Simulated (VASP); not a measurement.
A run of VASP 6.6.1 is set up as follows.

Contents of INCAR:

```
SYSTEM = Hg
PREC = Accurate
ENCUT = 520
EDIFF = 1E-8
ISMEAR = -1
SIGMA = 0.05
LREAL = .FALSE.
LASPH = .TRUE.
NELM = 60
ALGO = Normal
ISIF = 2
LWAVE = .FALSE.
LCHARG = .FALSE.
GGA = PE
LEFG = .TRUE.
NBANDS = 12
```

File KPOINTS:

```
regular mesh
0
G
  12 12 12
  0 0 0
```

The input POSCAR:

```
Hg
1.0
    3.0335295614      0.0000000000      0.0000000000
    0.0000000000      3.0335295614      0.0000000000
    0.0000000000      0.0000000000      3.2173494972
Hg
1
Direct
    0.0000000000      0.0000000000      0.0000000000
```

Potentials or basis: VASP PAW PBE potentials, release 64 (Hg).

Run with:

```console
$ cat potpaw_PBE.64/Hg/POTCAR > POTCAR
$ mpirun -np 1 vasp_std > vasp.out
```

Question: Predict the pressure.

Answer: 0.5 GPa.

Question: What does it give for the band gap on the k mesh?

Answer: Zero (bands 6 and 7 overlap by 5.22 eV).

Stress tensor (GPa, compression positive):
```
 0.89  0.00  0.00
 0.00  0.89  0.00
 0.00  0.00 -0.38
```

Caveat: without QUAD_EFG the Cq values of the log hold for a quadrupole moment of 1 mb, not for the nuclei; spin-orbit coupling is left out, which moves the levels of the heavy elements.

Timing: the VASP run behind this needed 61 s (wall time) on one MPI rank of Intel Xeon 8259CL. The host was shared with other jobs, which can slow a run.
